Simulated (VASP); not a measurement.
Pd: single point with PBE

Crystal: Pd.

```
Pd
1.0
     0.00000    1.97261    1.97261
     1.97261    0.00000    1.97261
     1.97261    1.97261    0.00000
Pd
1
Direct
  0.00000 0.00000 0.00000
```

| Property | Result |
| --- | --- |
| Program | VASP 6.6.1 |
| Task | single point |
| Functional | PBE |
| Potentials or basis | VASP PAW PBE potentials, release 64 (Pd) |
| Cutoff | 500 eV |
| k mesh | 19 × 19 × 19 |
| Occupations | fermi-dirac, width 0.08 eV |
| Spin | no spin polarisation |

```json
{"Pressure": "-0.2 GPa", "Band gap on the k mesh": "zero (bands 5 and 6 overlap by 1.47 eV)"}
```

Levels at points of the mesh, in eV from the Fermi level:
```tsv
k point	band 2	band 3	band 4	band 5	band 6	band 7	band 8	band 9
(0.00, 0.00, 0.00)	-2.68	-2.68	-2.68	-1.18	-1.18	17.14	21.69	21.69
```

It took 21 s on 1 thread of Intel(R) Xeon(R) Processor (Emerald Rapids) (shared host), peak memory 0.15 GiB.
